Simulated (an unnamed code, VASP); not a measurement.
**Two plane-wave programs on Be4Mo**

```
CELL_PARAMETERS angstrom
3.24884 0.00000 0.00000
0.00000 3.24884 0.00000
0.00000 0.00000 4.42502
ATOMIC_POSITIONS crystal
Be 0.50000 0.50000 0.68170
Be 0.00000 0.50000 0.40000
Be 0.50000 0.50000 0.11830
Be 0.50000 0.00000 0.40000
Mo 0.00000 0.00000 0.90000
```

Alike in both runs: functional PBE; k mesh 6 × 6 × 6; occupations gaussian, width 0.1 eV; no spin polarisation.

The unnamed code relaxed the structure, and its values are those at the end. VASP's run is a single point on that final structure, the one shown.

|  | VASP | unnamed code |
| --- | --- | --- |
| version | VASP 6.6.1 | unnamed code |
| potentials or method | VASP PAW PBE potentials, release 64 (Be, Mo_sv) | scalar-relativistic, plane waves, PAW |
| plane-wave cutoff (eV) | 520 | 420 |
| valence electrons in the cell | 22 | 22 |

|  | VASP | unnamed code | unnamed code less VASP |
| --- | --- | --- | --- |
| gap on the k mesh at the Fermi level (eV) | none | none | - |
| pressure (GPa) | 0.3 | 0.0 | -0.29 |
| rms of the force components (eV/Å) | 0.003 | 0.002 | -0.0010 |

A gap of «none» marks a metal or a gap that the smearing closes. With one functional, cell and mesh, what is left measures potentials, basis and numerics.

Time and hardware:

|  | unnamed code | VASP |
| --- | --- | --- |
| wall time | 91 s | not given |
| run on | 1 thread | 1 core |
| processor | Intel Xeon at 2.5 GHz (Skylake/Cascade Lake) | Intel Xeon 6975P-C (Granite Rapids) |
| launch command | `dft run input.yaml --threads 1 --pin off --max-ram 2560MiB --backend cpu --events-out ev --progress --plain --runs-dir out` | `mpirun -np 1 vasp_std > vasp.out` |

Each run was timed once on a shared host, so it is rough. The unnamed code's time covers its whole relaxation, of 13 steps. The unnamed code was a development build.
